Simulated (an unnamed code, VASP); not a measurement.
MgS in VASP and in the unnamed code

```
CELL_PARAMETERS angstrom
3.31605 0.00000 0.00000
-1.65803 2.87179 0.00000
0.00000 0.00000 5.25817
ATOMIC_POSITIONS crystal
Mg 0.33333 0.66667 0.50000
S 0.00000 0.00000 0.00000
```

Change from the starting cell: species swapped into the LaDy type (P-6m2, No. 187).

Alike in both runs: task relaxation of cell and atoms; functional PBE; k mesh 6 × 6 × 4; occupations gaussian, width 0.1 eV; no spin polarisation.

```csv
,VASP,unnamed code
version,VASP 6.6.1,unnamed code
potentials or method,"VASP PAW PBE potentials, release 64 (Mg, S), cutoff 600 eV","scalar-relativistic, plane waves, PAW"
valence electrons in the cell,8,16
```

|  | VASP | unnamed code | unnamed code less VASP |
| --- | --- | --- | --- |
| gap on the k mesh at the Fermi level, each at its own relaxed structure (eV) | 1.13 | 1.15 | +0.020 |
| relaxed volume (Å³/atom) | 18.56 | 18.72 | +0.160 |
| relaxed length of the cell vector where the two differ most in proportion (Å) | 3.599 | 3.612 | +0.0125 |

VASP's potentials hold 8 valence electrons a cell and the unnamed code's 16, so a difference there can come from the potentials and not from the codes.

Noted on VASP's run: the volume moved by over 15 %.

Cost of the runs:

- unnamed code: 36 s of wall time on 1 thread of an Intel Xeon at 2.5 GHz (Skylake/Cascade Lake), started by `dft run input.yaml --threads 1 --pin off --max-ram 2560MiB --backend cpu --events-out ev --progress --plain --runs-dir out`.

Each run was timed once on a shared host, so it is rough. The unnamed code's time covers its whole relaxation, of 12 steps. The unnamed code was a development build. These times show the scale of the cost.
